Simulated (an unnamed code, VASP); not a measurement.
**FeB2 in VASP and in the unnamed code**

```
Fe B
1.0
     3.03216    0.00000    0.00000
    -1.51608    2.62592    0.00000
     0.00000    0.00000    2.56267
Fe B
1 2
Direct
  0.00000 0.00000 0.00000
  0.33333 0.66667 0.50000
  0.66667 0.33333 0.50000
```

Alike in both runs: task electric field gradients; functional LDA; k mesh 18 × 18 × 16; occupations gaussian, width 0.2 eV; no spin polarisation.

```csv
,VASP,unnamed code
version,VASP 6.6.1,unnamed code
potentials or method,"VASP PAW LDA potentials, release 64 (Fe, B)","scalar-relativistic, plane waves, PAW"
plane-wave cutoff (eV),520,420
valence electrons in the cell,14,22
```

The unnamed code gave:

| Quantity | Value |
| --- | --- |
| gap on the k mesh at the Fermi level (eV) | none |
| pressure (GPa) | 0.0 |
| size of Vzz on the site where it differs most (V/Å²) | 48.1 |

What did VASP give for the same quantities?

gap on the k mesh at the Fermi level (eV): none; pressure (GPa): 1.6; size of Vzz on the site where it differs most (V/Å²): 37.2.

LDA's correlation is that of Perdew and Zunger in VASP and of Perdew and Wang (1992) in the unnamed code. A gap of «none» marks a metal or a gap that the smearing closes. VASP's potentials hold 14 valence electrons a cell and the unnamed code's 22, so a difference there can come from the potentials and not from the codes.

Run times:

- unnamed code: 7.3 s of wall time on 1 thread of an Arm Neoverse V1, started by `dft run input.yaml --threads 1 --pin off --max-ram 3072MiB --backend cpu --events-out ev --progress --plain --runs-dir out`.

Each run was timed once on a host shared with other jobs, which can slow it. A run may also have computed things that aren't shown. The unnamed code was a development build. These times show the scale of the cost.
